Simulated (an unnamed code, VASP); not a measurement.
## Two plane-wave programs on Y3Rh

```
CELL_PARAMETERS angstrom
7.15516 0.00000 0.00000
0.00000 9.59393 0.00000
0.00000 0.00000 6.36000
ATOMIC_POSITIONS crystal
Y 0.03707 0.25000 0.63882
Y 0.96293 0.75000 0.36118
Y 0.46293 0.75000 0.13882
Y 0.53707 0.25000 0.86118
Y 0.17653 0.06466 0.17362
Y 0.82347 0.93534 0.82638
Y 0.32347 0.93534 0.67362
Y 0.82347 0.56466 0.82638
Y 0.67653 0.06466 0.32638
Y 0.17653 0.43534 0.17362
Y 0.67653 0.43534 0.32638
Y 0.32347 0.56466 0.67362
Rh 0.38342 0.25000 0.44579
Rh 0.61658 0.75000 0.55421
Rh 0.11658 0.75000 0.94579
Rh 0.88342 0.25000 0.05421
```

Alike in both runs: functional PBE; k mesh 5 × 4 × 5; occupations fermi-dirac, width 0.05 eV; no spin polarisation.

The unnamed code relaxed the structure, and its values are those at the end. VASP's run is a single point on that final structure, the one shown.

|  | VASP | unnamed code |
| --- | --- | --- |
| version | VASP 6.6.1 | unnamed code |
| potentials or method | VASP PAW PBE potentials, release 64 (Y_sv, Rh_pv) | plane-wave PAW, scalar-relativistic |
| plane-wave cutoff (eV) | 520 | 420 |
| valence electrons in the cell | 192 | 200 |

|  | VASP | unnamed code | unnamed code less VASP |
| --- | --- | --- | --- |
| pressure (GPa) | -0.3 | -0.2 | +0.10 |
| rms of the force components (eV/Å) | 0.009 | 0.009 | -0.0002 |

The functional is the same, so the differences come from potentials, cutoffs and numerics. VASP's potentials hold 192 valence electrons a cell and the unnamed code's 200, so a difference there can come from the potentials and not from the codes. The unnamed code's warnings: stress scf threshold loose.

Time and hardware:

- unnamed code: 7.7 min of wall time on 1 thread of an Arm Neoverse N1, started by `dft run input.yaml --threads 1 --pin off --max-ram 3072MiB --backend cpu --events-out ev --progress --plain --runs-dir out`.

Each run was timed once on a shared host, so it is rough. The unnamed code's time covers its whole relaxation, of 3 steps. The unnamed code was a development build.
